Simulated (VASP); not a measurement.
A run of VASP 6.6.1 is set up as follows.

The input INCAR:

```
PREC = Accurate ; ENCUT = 400
EDIFF = 1E-6 ; ISMEAR = 0
SIGMA = 0.02 ; LREAL = F
LASPH = T ; NELM = 120
ALGO = Normal ; ISIF = 2
LWAVE = F ; LCHARG = T
LDIPOL = T ; IDIPOL = 3
DIPOL = 0.5 0.5 0.500 ; GGA = PE
IVDW = 12 ; LELF = T
LVHAR = T ; LVACPOTAV = T
NBANDS = 20 ; GGA_COMPAT = F
NELMDL = -8
```

Contents of KPOINTS:

```
Automatic mesh
0
Gamma
  9 9 1
```

Contents of POSCAR:

```
SnS2
1.0
    3.6650000000      0.0000000000      0.0000000000
   -1.8325000000      3.1739831049      0.0000000000
    0.0000000000      0.0000000000     31.9155374534
S Sn
2 1
Direct
    0.0000000000      0.0000000000      0.4498820350
    0.6666666667      0.3333333333      0.5501466790
    0.3333333333      0.6666666667      0.5000147314
```

Potentials or basis: VASP PAW PBE potentials, release 64 (S, Sn_d).

Run with:

```sh
$ cat potpaw_PBE.64/S/POTCAR potpaw_PBE.64/Sn_d/POTCAR > POTCAR
$ mpirun -np 1 vasp_std > vasp.out
```

Task: Predict the dispersion energy per atom.

Result: -0.226 eV.

Task: Predict the band gap on the k mesh.

Result: 1.22 eV, indirect (least direct gap 1.55 eV).

Task: Estimate the largest force.

Result: 1.155 eV/Å.

Forces in eV/Å, atoms in the order of the input:
```
S    0.000  0.000  1.155
S    0.000  0.000 -1.155
Sn   0.000  0.000  0.000
```

Caveat: spin-orbit coupling is left out, which moves the levels of the heavy elements.

Timing: the PBE+D3(BJ) single point behind this (3 atoms in its input) took 68 s of wall time on one MPI rank of Intel Xeon 6975P-C (Granite Rapids). The host was shared, so the time is rough.
